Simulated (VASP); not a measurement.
# GaN (F-43m) in VASP: a series of runs

The runs below take GaN through single point, with LDA.

Everything below comes from runs of VASP 6.6.1. Logs are shortened: lines on timing, memory, paths and dates and some standing lists are left out, and cuts for length are marked.

## (1) The cell of the first run

Symmetry: F-43m, No. 216, cubic system. The conventional cell has a = 4.408 Å, b = 4.408 Å, c = 4.408 Å, α = 90.00°, β = 90.00°, γ = 90.00°. Within 2.5 Å of Ga (site symmetry -43m) lie 4 N at 1.91 Å. Within 2.5 Å of N (site symmetry -43m) lie 4 Ga at 1.91 Å.

## (2) Single point, LDA

File INCAR:

```
SYSTEM = GaN
PREC = Accurate ; ENCUT = 520
EDIFF = 1E-7 ; ISMEAR = 0
SIGMA = 0.01 ; LREAL = .False.
LASPH = .True. ; NELM = 100
ALGO = Normal ; ISIF = 2
LWAVE = .False. ; LCHARG = .False.
GGA = CA ; NBANDS = 16
```

File KPOINTS:

```
Automatic mesh
0
Gamma
  10 10 10
  0 0 0
```

File POSCAR:

```
GaN
1.0
    0.0000000000      2.2038783766      2.2038783766
    2.2038783766      0.0000000000      2.2038783766
    2.2038783766      2.2038783766      0.0000000000
Ga N
1 1
Direct
    0.0000000000      0.0000000000      0.0000000000
    0.7500000000      0.7500000000      0.7500000000
```

Potentials or basis: VASP PAW LDA potentials, release 64 (Ga_d, N).

The run is started by

```console
$ cat potpaw_LDA.64/Ga_d/POTCAR potpaw_LDA.64/N/POTCAR > POTCAR
$ mpirun -np 1 vasp_std > vasp.out
```

OUTCAR:

```text
SYSTEM = GaN
   PREC = Accurate
   ENCUT = 520
   EDIFF = 1E-7
   ISMEAR = 0
   LREAL = .False.
   LASPH = .True.
   NELM = 100
   ISIF = 2
   GGA = CA

 ion  position               nearest neighbor table
   1  0.000  0.000  0.000-   2 1.91   2 1.91   2 1.91   2 1.91
   2  0.750  0.750  0.750-   1 1.91   1 1.91   1 1.91   1 1.91

  LATTYP: Found a face centered cubic cell.
 ALAT       =     4.4077567532

  Lattice vectors:

 A1 = (   0.0000000000,   2.2038783766,   2.2038783766)
 A2 = (   2.2038783766,   0.0000000000,   2.2038783766)
 A3 = (   2.2038783766,   2.2038783766,   0.0000000000)

Analysis of symmetry for initial positions (statically):
=====================================================================
 Subroutine PRICEL returns:
 Original cell was already a primitive cell.

 Routine SETGRP: Setting up the symmetry group for a
 face centered cubic supercell.

 Subroutine GETGRP returns: Found 24 space group operations
 (whereof 24 operations were pure point group operations)
 out of a pool of 48 trial point group operations.

The static configuration has the point symmetry T_d .

Analysis of symmetry for dynamics (positions and initial velocities):
=====================================================================
 Subroutine PRICEL returns:
 Original cell was already a primitive cell.

 Routine SETGRP: Setting up the symmetry group for a
 face centered cubic supercell.

 Subroutine GETGRP returns: Found 24 space group operations
 (whereof 24 operations were pure point group operations)
 out of a pool of 48 trial point group operations.

The dynamic configuration has the point symmetry T_d .

 Subroutine INISYM returns: Found 24 space group operations
 (whereof 24 operations are pure point group operations),
 and found     1 'primitive' translations

----------------------------------------------------------------------------------------

                                     Primitive cell

  volume of cell :      21.4088

  direct lattice vectors                    reciprocal lattice vectors
     0.000000000  2.203878377  2.203878377    -0.226872774  0.226872774  0.226872774
     2.203878377  0.000000000  2.203878377     0.226872774 -0.226872774  0.226872774
     2.203878377  2.203878377  0.000000000     0.226872774  0.226872774 -0.226872774

  length of vectors
     3.116754690  3.116754690  3.116754690     0.392955171  0.392955171  0.392955171

  position of ions in fractional coordinates (direct lattice)
     0.000000000  0.000000000  0.000000000
     0.750000000  0.750000000  0.750000000

  ion indices of the primitive-cell ions
   primitive index   ion index
                 1           1
                 2           2

----------------------------------------------------------------------------------------

 KPOINTS: Automatic mesh

Automatic generation of k-mesh.
 Grid dimensions read from file:
 generate k-points for:   10   10   10

 Generating k-lattice:

  Cartesian coordinates                     Fractional coordinates (reciprocal lattice)
    -0.022687277  0.022687277  0.022687277     0.100000000  0.000000000  0.000000000
     0.022687277 -0.022687277  0.022687277     0.000000000  0.100000000  0.000000000
     0.022687277  0.022687277 -0.022687277     0.000000000  0.000000000  0.100000000

  Length of vectors
     0.039295517  0.039295517  0.039295517

  Shift w.r.t. Gamma in fractional coordinates (k-lattice)
     0.000000000  0.000000000  0.000000000

 Subroutine IBZKPT returns following result:
 ===========================================

 Found     47 irreducible k-points:

 Following reciprocal coordinates:
            Coordinates               Weight
  0.000000  0.000000  0.000000      1.000000
  0.100000  0.000000  0.000000      8.000000
  0.200000  0.000000  0.000000      8.000000
  0.300000  0.000000  0.000000      8.000000
  0.400000  0.000000  0.000000      8.000000
  0.500000  0.000000  0.000000      4.000000
[... 16 lines left out ...]
  0.300000  0.300000  0.000000      6.000000
  0.400000  0.300000  0.000000     24.000000
 [... further k-points ...]
   k-points           NKPTS =     47   k-points in BZ     NKDIM =     47   number of bands    NBANDS=     16
   number of dos      NEDOS =    301   number of ions     NIONS =      2
   total plane-waves  NPLWV =  13824
   dimension x,y,z NGX =    24 NGY =   24 NGZ =   24
   dimension x,y,z NGXF=    48 NGYF=   48 NGZF=   48
   ions per type =               1   1
   NGX,Y,Z   is equivalent  to a cutoff of  12.80, 12.80, 12.80 a.u.
   NGXF,Y,Z  is equivalent  to a cutoff of  25.60, 25.60, 25.60 a.u.
 SYSTEM =  GaN
   PREC   = accura    normal or accurate (medium, high low for compatibility)
   ISTART =      0    job   : 0-new  1-cont  2-samecut
   ICHARG =      2    charge: 1-file 2-atom 10-const
   ISPIN  =      1    spin polarized calculation?
   LNONCOLLINEAR =      F non collinear calculations
   LSORBIT =      F    spin-orbit coupling
   LASPH  =      T    aspherical Exc in radial PAW
   ENCUT  =  520.0 eV  38.22 Ry    6.18 a.u.   5.80  5.80  5.80*2*pi/ulx,y,z
   NELM   =    100;   NELMIN=  2; NELMDL= -5     # of ELM steps
   EDIFF  = 0.1E-06   stopping-criterion for ELM
   LREAL  =      F    real-space projection
   EDIFFG = 0.1E-05   stopping-criterion for IOM
   NSW    =      0    number of steps for IOM
   IBRION =     -1    ionic relax: 0-MD 1-quasi-New 2-CG
   NFREE  =      0    steps in history (QN), initial steepest desc. (CG)
   ISIF   =      2    stress and relaxation
   ISYM   =      2    0-nonsym 1-usesym 2-fastsym
   POTIM  = 0.5000    time-step for ionic-motion
   TEBEG  =    0.0;   TEEND  =   0.0 temperature during run
   PSTRESS=    0.0 pullay stress
   NELECT =      18.0000    total number of electrons
   NUPDOWN=      -1.0000    fix difference up-down
   EMIN   =  10.00;   EMAX   =-10.00  energy-range for DOS
   EFERMI =   0.00;   METHOD = LEGACY
   ISMEAR =     0;   SIGMA  =   0.01  broadening in eV -4-tet -1-fermi 0-gaus
   EFERMI_NEDOS =   21; number of points for ismear=-14 and -15
   IALGO  =     38    algorithm
   IMIX   =      4    mixing-type and parameters
     AMIX     =   0.40;   BMIX     =  1.00
     AMIX_MAG =   1.60;   BMIX_MAG =  1.00
  volume/ion in A,a.u.               =      10.70        72.24
  Fermi-wavevector in a.u.,A,eV,Ry     =   1.545141  2.919893 32.483364  2.387460
  Thomas-Fermi vector in A             =   2.650562
   LORBIT       =      0    0 simple, 1 ext, 2 COOP (PROOUT), +10 PAW based schemes
   GGA     = CA    functional components
   LHFCALC =     F    Hartree Fock is set to
   AEXX    =    0.0000 exact exchange contribution
   IVDW    =     0    specifies the selected vdW correction
   LEPSILON=     F    determine dielectric tensor
   LRPA    =     F    only Hartree local field effects (RPA)
 non-spin polarized calculation
 Gauss-broadening in eV      SIGMA  =   0.01
  energy-cutoff  :      520.00
  volume of cell :       21.41
 maximum number of plane-waves:       589
   NGX = 11   NGY = 11   NGZ = 11

 number of electron      18.0000006 magnetization

 Free energy of the ion-electron system (eV)
  ---------------------------------------------------
  ext. energy  EPLUGINS =         0.00000000
  ---------------------------------------------------
  free energy    TOTEN  =       -13.92328461 eV

  energy without entropy =      -13.92328461  energy(sigma->0) =      -13.92328461

 E-fermi :   5.9389     XC(G=0): -12.4791

 val. band max:        5.7960761578   @ k =   0.0000   0.0000   0.0000
 cond. band min:       7.9775756640   @ k =   0.0000   0.0000   0.0000
 fundamental gap:      2.1814995062
 Fermi energy:         5.9389266393

 k-point     1 :       0.0000    0.0000    0.0000
  band No.  band energies     occupation
      1     -10.6082      2.00000
      2      -7.8396      2.00000
      3      -7.8396      2.00000
      4      -7.8396      2.00000
      5      -7.4483      2.00000
      6      -7.4483      2.00000
[... 8 lines left out ...]
     15      24.9839      0.00000
     16      24.9839      0.00000

 k-point     2 :       0.1000    0.0000    0.0000
  band No.  band energies     occupation
      1     -10.4810      2.00000
      2      -7.8231      2.00000
      3      -7.8231      2.00000
      4      -7.8042      2.00000
      5      -7.4500      2.00000
      6      -7.4500      2.00000
[... 8 lines left out ...]
     15      23.6798      0.00000
     16      23.6798      0.00000

 k-point     3 :       0.2000    0.0000    0.0000
  band No.  band energies     occupation
      1     -10.1552      2.00000
      2      -7.7849      2.00000
      3      -7.7849      2.00000
      4      -7.6458      2.00000
      5      -7.4490      2.00000
      6      -7.4490      2.00000
[... 8 lines left out ...]
     15      22.8950      0.00000
     16      22.8950      0.00000

 k-point     4 :       0.3000    0.0000    0.0000
  band No.  band energies     occupation
      1      -9.7994      2.00000
      2      -7.7510      2.00000
      3      -7.7510      2.00000
      4      -7.4327      2.00000
      5      -7.4327      2.00000
      6      -7.2264      2.00000
[... 8 lines left out ...]
     15      23.4458      0.00000
     16      23.4458      0.00000
[... 324 lines left out ...]
 k-point    22 :      -0.2000    0.2000    0.0000
  band No.  band energies     occupation
      1      -9.6898      2.00000
      2      -7.7333      2.00000
      3      -7.7131      2.00000
      4      -7.4788      2.00000
      5      -7.4768      2.00000
      6      -7.0177      2.00000
[... 8 lines left out ...]
     15      23.6381      0.00000
     16      26.9867      0.00000

 k-point    23 :       0.3000    0.3000    0.0000
  band No.  band energies     occupation
      1      -9.5856      2.00000
      2      -7.6838      2.00000
      3      -7.6092      2.00000
      4      -7.6092      2.00000
      5      -7.3875      2.00000
      6      -7.0126      2.00000
[... 8 lines left out ...]
     15      28.4272      0.00000
     16      29.2476      0.00000

 k-point    24 :       0.4000    0.3000    0.0000
  band No.  band energies     occupation
      1      -9.4426      2.00000
      2      -7.7003      2.00000
      3      -7.5685      2.00000
      4      -7.5665      2.00000
      5      -7.3752      2.00000
      6      -6.5022      2.00000
[... 8 lines left out ...]
     15      28.8543      0.00000
     16      29.0672      0.00000

 [... further k-points ...]
[... 5 lines left out ...]
  --------------------------------------------------------------------------------------
  -------------------------------------------------------------------------------------
  Total        1.1030952      1.1030952      1.1030952     -0.0000000     -0.0000000      0.0000000
  in kB       82.5525944     82.5525944     82.5525944     -0.0000000     -0.0000000      0.0000000
  external PRESSURE =      82.5525944 kB  Pullay stress =       0.0000000 kB

 VOLUME and BASIS-vectors are now :
 -----------------------------------------------------------------------------
  energy-cutoff  :      520.00
  volume of cell :       21.41
      direct lattice vectors                 reciprocal lattice vectors
     0.000000000  2.203878377  2.203878377    -0.226872774  0.226872774  0.226872774
     2.203878377  0.000000000  2.203878377     0.226872774 -0.226872774  0.226872774
     2.203878377  2.203878377  0.000000000     0.226872774  0.226872774 -0.226872774

 POSITION                                       TOTAL-FORCE (eV/Angst)
 -----------------------------------------------------------------------------------
      0.00000      0.00000      0.00000         0.000000      0.000000      0.000000
      3.30582      3.30582      3.30582        -0.000000     -0.000000     -0.000000
 -----------------------------------------------------------------------------------
    total drift:                               -0.000002     -0.000002     -0.000002

  FREE ENERGIE OF THE ION-ELECTRON SYSTEM (eV)
  ---------------------------------------------------
  free  energy   TOTEN  =       -13.9232846149 eV

  energy  without entropy=      -13.9232846149  energy(sigma->0) =      -13.92328461
```

It took 11 s on 1 thread of Intel Xeon Platinum 8259CL at 2.50GHz (Skylake/Cascade Lake), shared host; peak memory 0.13 GiB.

What came out:

| Item | Value |
| --- | --- |
| Free energy | -13.9233 eV |
| Pressure | 8.3 GPa |
| Band gap on the k mesh | 2.18 eV |

Levels at points of the mesh, in eV from the valence-band top:
| k point | band 5 | band 6 | band 7 | band 8 | band 9 | band 10 | band 11 | band 12 | band 13 | band 14 |
| --- | --- | --- | --- | --- | --- | --- | --- | --- | --- | --- |
| (0.00, 0.00, 0.00) | -13.24 | -13.24 | 0.00 | 0.00 | 0.00 | 2.18 | 10.53 | 10.53 | 10.53 | 18.20 |
| (0.50, 0.00, 0.00) | -13.19 | -11.87 | -7.58 | -1.07 | -1.07 | 5.01 | 8.93 | 10.55 | 10.55 | 15.96 |
| (0.50, 0.50, 0.00) | -13.15 | -11.40 | -6.49 | -2.98 | -2.98 | 3.26 | 6.87 | 11.99 | 14.47 | 14.47 |

Caveat: the cell stands under pressure.

(Part 1 of 2 ends here.)
